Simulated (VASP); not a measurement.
# Nb in VASP: further runs

Nb is run at these levels: PBEsol; tasks: single point.

All numbers are computed with VASP 6.6.1; they aren't measurements. Logs are shortened: lines on timing, memory, paths and dates and some standing lists are left out, and cuts for length are marked.

**1. The cell of the first run**

It takes space group I4/mmm (No. 139, tetragonal). The conventional cell has a = 3.245 Å, b = 3.245 Å, c = 3.411 Å, α = 90.00°, β = 90.00°, γ = 90.00°. Within 3.8 Å of Nb (site symmetry 4/mmm) lie 14 Nb at 2.86 to 3.41 Å.

**2. Single point, PBEsol (strain -0.025 along x and y, +0.025 along z)**

INCAR reads:

```
PREC = Accurate ; ENCUT = 500
EDIFF = 1E-6 ; ISMEAR = 0
SIGMA = 0.15 ; LREAL = F
LASPH = T ; NELM = 120
ALGO = Normal ; ISIF = 2
LWAVE = F ; LCHARG = F
GGA = PS ; NBANDS = 12
GGA_COMPAT = F
```

KPOINTS reads:

```
Automatic mesh
0
Gamma
  20 20 20
```

POSCAR reads:

```
Nb
1.0
   -1.6223512500      1.6223512500      1.7055487500
    1.6223512500     -1.6223512500      1.7055487500
    1.6223512500      1.6223512500     -1.7055487500
Nb
1
Direct
    0.0000000000      0.0000000000      0.0000000000
```

Potentials or basis: VASP PAW PBE potentials, release 64 (Nb_sv).

On the command line:

```bash
$ cat potpaw_PBE.64/Nb_sv/POTCAR > POTCAR
$ mpirun -np 1 vasp_std > vasp.out
```

OUTCAR:

```text
PREC = Accurate
   ENCUT = 500
   EDIFF = 1E-6
   ISMEAR = 0
   LREAL = F
   LASPH = T
   NELM = 120
   ISIF = 2
   GGA = PS

 ion  position               nearest neighbor table
   1  0.000  0.000  0.000-

  LATTYP: Found a body centered tetragonal cell.
 ALAT       =     3.2447025000
 C/A-ratio  =     1.0512820513

  Lattice vectors:

 A1 = (  -1.6223512500,   1.6223512500,   1.7055487500)
 A2 = (   1.6223512500,  -1.6223512500,   1.7055487500)
 A3 = (   1.6223512500,   1.6223512500,  -1.7055487500)

Analysis of symmetry for initial positions (statically):
=====================================================================
 Subroutine PRICEL returns:
 Original cell was already a primitive cell.

 Routine SETGRP: Setting up the symmetry group for a
 body centered tetragonal supercell.

 Subroutine GETGRP returns: Found 16 space group operations
 (whereof 16 operations were pure point group operations)
 out of a pool of 16 trial point group operations.

The static configuration has the point symmetry D_4h.

Analysis of symmetry for dynamics (positions and initial velocities):
=====================================================================
 Subroutine PRICEL returns:
 Original cell was already a primitive cell.

 Routine SETGRP: Setting up the symmetry group for a
 body centered tetragonal supercell.

 Subroutine GETGRP returns: Found 16 space group operations
 (whereof 16 operations were pure point group operations)
 out of a pool of 16 trial point group operations.

The dynamic configuration has the point symmetry D_4h.

 Subroutine INISYM returns: Found 16 space group operations
 (whereof 16 operations are pure point group operations),
 and found     1 'primitive' translations

----------------------------------------------------------------------------------------

                                     Primitive cell

  volume of cell :      17.9562

  direct lattice vectors                    reciprocal lattice vectors
    -1.622351250  1.622351250  1.705548750     0.000000000  0.308194665  0.293160779
     1.622351250 -1.622351250  1.705548750     0.308194665  0.000000000  0.293160779
     1.622351250  1.622351250 -1.705548750     0.308194665  0.308194665  0.000000000

  length of vectors
     2.858836074  2.858836074  2.858836074     0.425355374  0.425355374  0.435853075

  position of ions in fractional coordinates (direct lattice)
     0.000000000  0.000000000  0.000000000

  ion indices of the primitive-cell ions
   primitive index   ion index
                 1           1

----------------------------------------------------------------------------------------

 KPOINTS: Automatic mesh

Automatic generation of k-mesh.
 Grid dimensions read from file:
 generate k-points for:   20   20   20

 Generating k-lattice:

  Cartesian coordinates                     Fractional coordinates (reciprocal lattice)
     0.000000000  0.015409733  0.014658039     0.050000000  0.000000000 -0.000000000
     0.015409733  0.000000000  0.014658039     0.000000000  0.050000000 -0.000000000
     0.015409733  0.015409733  0.000000000     0.000000000  0.000000000  0.050000000

  Length of vectors
     0.021267769  0.021267769  0.021792654

  Shift w.r.t. Gamma in fractional coordinates (k-lattice)
     0.000000000  0.000000000  0.000000000

 Subroutine IBZKPT returns following result:
 ===========================================

 Found    641 irreducible k-points:

 Following reciprocal coordinates:
            Coordinates               Weight
  0.000000  0.000000  0.000000      1.000000
  0.050000  0.000000 -0.000000      8.000000
  0.100000  0.000000 -0.000000      8.000000
  0.150000  0.000000  0.000000      8.000000
  0.200000  0.000000 -0.000000      8.000000
  0.250000  0.000000 -0.000000      8.000000
[... 16 lines left out ...]
 -0.400000  0.050000  0.000000     16.000000
 -0.350000  0.050000  0.000000     16.000000
 [... further k-points ...]
   k-points           NKPTS =    641   k-points in BZ     NKDIM =    641   number of bands    NBANDS=     12
   number of dos      NEDOS =    301   number of ions     NIONS =      1
   total plane-waves  NPLWV =  13824
   dimension x,y,z NGX =    24 NGY =   24 NGZ =   24
   dimension x,y,z NGXF=    48 NGYF=   48 NGZF=   48
   ions per type =               1
   NGX,Y,Z   is equivalent  to a cutoff of  13.96, 13.96, 13.96 a.u.
   NGXF,Y,Z  is equivalent  to a cutoff of  27.91, 27.91, 27.91 a.u.
 SYSTEM =  unknown system
   PREC   = accura    normal or accurate (medium, high low for compatibility)
   ISTART =      0    job   : 0-new  1-cont  2-samecut
   ICHARG =      2    charge: 1-file 2-atom 10-const
   ISPIN  =      1    spin polarized calculation?
   LNONCOLLINEAR =      F non collinear calculations
   LSORBIT =      F    spin-orbit coupling
   LASPH  =      T    aspherical Exc in radial PAW
   ENCUT  =  500.0 eV  36.75 Ry    6.06 a.u.   5.21  5.21  5.21*2*pi/ulx,y,z
   NELM   =    120;   NELMIN=  2; NELMDL= -5     # of ELM steps
   EDIFF  = 0.1E-05   stopping-criterion for ELM
   LREAL  =      F    real-space projection
[... 7 lines left out ...]
   TEBEG  =    0.0;   TEEND  =   0.0 temperature during run
   PSTRESS=    0.0 pullay stress
   NELECT =      13.0000    total number of electrons
   NUPDOWN=      -1.0000    fix difference up-down
   EMIN   =  10.00;   EMAX   =-10.00  energy-range for DOS
   EFERMI =   0.00;   METHOD = LEGACY
   ISMEAR =     0;   SIGMA  =   0.15  broadening in eV -4-tet -1-fermi 0-gaus
   EFERMI_NEDOS =   21; number of points for ismear=-14 and -15
   IALGO  =     38    algorithm
   IMIX   =      4    mixing-type and parameters
     AMIX     =   0.40;   BMIX     =  1.00
     AMIX_MAG =   1.60;   BMIX_MAG =  1.00
  volume/ion in A,a.u.               =      17.96       121.17
  Fermi-wavevector in a.u.,A,eV,Ry     =   1.470002  2.777901 29.400917  2.160906
  Thomas-Fermi vector in A             =   2.585312
   LORBIT       =      0    0 simple, 1 ext, 2 COOP (PROOUT), +10 PAW based schemes
   GGA     = PS    functional components
   LHFCALC =     F    Hartree Fock is set to
   AEXX    =    0.0000 exact exchange contribution
   IVDW    =     0    specifies the selected vdW correction
   LEPSILON=     F    determine dielectric tensor
   LRPA    =     F    only Hartree local field effects (RPA)
 non-spin polarized calculation
 Gauss-broadening in eV      SIGMA  =   0.15
  energy-cutoff  :      500.00
  volume of cell :       17.96
 maximum number of plane-waves:       474
 NGX is ok and might be reduce to    24

 number of electron      13.0000000 magnetization

 Free energy of the ion-electron system (eV)
  ---------------------------------------------------
  ext. energy  EPLUGINS =         0.00000000
  ---------------------------------------------------
  free energy    TOTEN  =       -10.94265133 eV

  energy without entropy =      -10.92547474  energy(sigma->0) =      -10.93406303

 E-fermi :  11.1009     XC(G=0): -12.6447

 val. band max:       11.1006962464   @ k =   0.3500   0.2000   0.1000
 cond. band min:      11.1025417117   @ k =  -0.4500   0.1500   0.0000
 fundamental gap:      0.0018454654
 Fermi energy:        11.1009037072

 k-point     1 :       0.0000    0.0000    0.0000
  band No.  band energies     occupation
      1     -43.1732      2.00000
      2     -18.4830      2.00000
      3     -18.4822      2.00000
      4     -18.4822      2.00000
      5       5.1096      2.00000
      6      11.2973      0.06402
      7      11.2973      0.06402
      8      11.8369      0.00000
      9      13.9863      0.00000
     10      14.7095      0.00000
     11      24.7667      0.00000
     12      25.6236      0.00000

 k-point     2 :       0.0500    0.0000   -0.0000
  band No.  band energies     occupation
      1     -43.1673      2.00000
      2     -18.5193      2.00000
      3     -18.4927      2.00000
      4     -18.4827      2.00000
      5       5.2127      2.00000
      6      11.2872      0.07909
      7      11.3121      0.04641
      8      11.8581      0.00000
      9      13.9167      0.00000
     10      14.6735      0.00000
     11      24.9427      0.00000
     12      25.7755      0.00000

 k-point     3 :       0.1000    0.0000   -0.0000
  band No.  band energies     occupation
      1     -43.1501      2.00000
      2     -18.6251      2.00000
      3     -18.5230      2.00000
      4     -18.4828      2.00000
      5       5.5107      2.00000
      6      11.2416      0.18473
      7      11.2535      0.15010
      8      12.0334      0.00000
      9      13.7436      0.00000
     10      14.6037      0.00000
     11      25.3400      0.00000
     12      26.2077      0.00000
[... 286 lines left out ...]
 k-point    23 :      -0.4000    0.0500    0.0000
  band No.  band energies     occupation
      1     -42.9599      2.00000
      2     -19.6777      2.00000
      3     -18.8445      2.00000
      4     -18.5013      2.00000
      5       7.5528      2.00000
      6       9.8610      2.00000
      7      11.8350      0.00000
      8      13.9417      0.00000
      9      15.0532      0.00000
     10      16.2377      0.00000
     11      23.7079      0.00000
     12      24.3799      0.00000

 k-point    24 :      -0.3500    0.0500    0.0000
  band No.  band energies     occupation
      1     -42.9912      2.00000
      2     -19.5156      2.00000
      3     -18.7908      2.00000
      4     -18.5014      2.00000
      5       7.5361      2.00000
      6      10.0672      2.00000
      7      11.2347      0.20729
      8      13.7717      0.00000
      9      14.8998      0.00000
     10      15.3126      0.00000
     11      24.3870      0.00000
     12      25.4435      0.00000

 [... further k-points ...]

------------------------ aborting loop because EDIFF is reached ----------------------------------------

  FORCE on cell =-STRESS in cart. coord.  units (eV):
  Direction    XX          YY          ZZ          XY          YZ          ZX
  --------------------------------------------------------------------------------------
  -------------------------------------------------------------------------------------
  Total       -0.2819377     -0.2819377     -0.9654609      0.0000000      0.0000000      0.0000000
  in kB      -25.1564774    -25.1564774    -86.1452589      0.0000000      0.0000000      0.0000000
  external PRESSURE =     -45.4860712 kB  Pullay stress =       0.0000000 kB

 VOLUME and BASIS-vectors are now :
 -----------------------------------------------------------------------------
  energy-cutoff  :      500.00
  volume of cell :       17.96
      direct lattice vectors                 reciprocal lattice vectors
    -1.622351250  1.622351250  1.705548750     0.000000000  0.308194665  0.293160779
     1.622351250 -1.622351250  1.705548750     0.308194665  0.000000000  0.293160779
     1.622351250  1.622351250 -1.705548750     0.308194665  0.308194665  0.000000000

 POSITION                                       TOTAL-FORCE (eV/Angst)
 -----------------------------------------------------------------------------------
      0.00000      0.00000      0.00000        -0.000000     -0.000000      0.000000
 -----------------------------------------------------------------------------------
    total drift:                                0.000000      0.000000     -0.000000

  FREE ENERGIE OF THE ION-ELECTRON SYSTEM (eV)
  ---------------------------------------------------
  free  energy   TOTEN  =       -10.9426513272 eV

  energy  without entropy=      -10.9254747382  energy(sigma->0) =      -10.93406303
```

Run time: 88 s. Hardware: 1 thread of Intel Xeon 8481C, shared host; peak memory 0.25 GiB.

Results:

| Quantity | Value |
| --- | --- |
| Free energy | -10.9427 eV |
| Pressure | -4.5 GPa |
| Band gap on the k mesh | zero (an odd number of electrons rules out a gap without spin polarisation) |

Stress tensor (GPa, compression positive):
```
-2.52  0.00  0.00
 0.00 -2.52  0.00
 0.00  0.00 -8.61
```

Levels at points of the mesh, in eV from the Fermi level:
```tsv
k point	band 2	band 3	band 4	band 5	band 6	band 7	band 8	band 9	band 10	band 11
(0.00, 0.00, 0.00)	-29.58	-29.58	-29.58	-5.99	0.20	0.20	0.74	2.89	3.61	13.67
(0.50, 0.00, 0.00)	-30.97	-30.00	-29.59	-3.74	-1.47	2.17	2.91	4.04	6.36	11.67
(0.50, 0.50, 0.00)	-30.95	-30.05	-29.64	-3.80	-2.06	2.53	3.79	4.24	6.50	11.53
(0.50, 0.50, 0.50)	-30.62	-30.48	-30.48	-3.83	-3.69	5.53	5.71	5.71	8.29	9.46
```

Caveat: the cell differs from its parent crystal (strain -0.025 along x and y, +0.025 along z); the stress differs along the axes, from -9 to -3 GPa; the PAW data sets were made with another functional, which shifts forces and pressure a little.

**3. Single point, PBEsol (strain +0.050 along x and y, +0.050 along z)**

INCAR reads:

```
ALGO = Normal
EDIFF = 1E-6
ENCUT = 500
GGA = PS
GGA_COMPAT = F
ISIF = 2
ISMEAR = 0
LASPH = T
LCHARG = F
LREAL = F
LWAVE = F
NBANDS = 12
NELM = 120
PREC = Accurate
SIGMA = 0.15
```

KPOINTS reads:

```
k-points
0
Gamma
  20 20 20
```

POSCAR reads:

```
Nb
1.0
   -1.7471475000      1.7471475000      1.7471475000
    1.7471475000     -1.7471475000      1.7471475000
    1.7471475000      1.7471475000     -1.7471475000
Nb
1
Direct
    0.0000000000      0.0000000000      0.0000000000
```

Potentials or basis: VASP PAW PBE potentials, release 64 (Nb_sv).

On the command line:

```bash
$ cat potpaw_PBE.64/Nb_sv/POTCAR > POTCAR
$ mpirun -np 1 vasp_std > vasp.out
```

Wall time 30 s (1 thread of Intel Xeon 8481C, shared host); peak memory 0.18 GiB.

It converged, with:

- Free energy: -10.6127 eV
- Pressure: -24.9 GPa
- Band gap on the k mesh: zero (an odd number of electrons rules out a gap without spin polarisation)

Levels at points of the mesh, in eV from the Fermi level:
| k point | band 3 | band 4 | band 5 | band 6 | band 7 | band 8 | band 9 | band 10 |
| --- | --- | --- | --- | --- | --- | --- | --- | --- |
| (0.00, 0.00, 0.00) | -30.15 | -30.15 | -5.60 | 0.37 | 0.37 | 0.37 | 2.75 | 2.75 |
| (0.50, 0.00, 0.00) | -30.41 | -30.15 | -3.11 | -1.24 | 1.60 | 2.70 | 3.26 | 5.12 |
| (0.50, 0.50, 0.50) | -30.71 | -30.71 | -2.87 | -2.87 | 4.54 | 4.54 | 4.54 | 7.73 |

Caveat: the cell differs from its parent crystal (strain +0.050 along x and y, +0.050 along z); the cell stands under tension; the PAW data sets were made with another functional, which shifts forces and pressure a little.
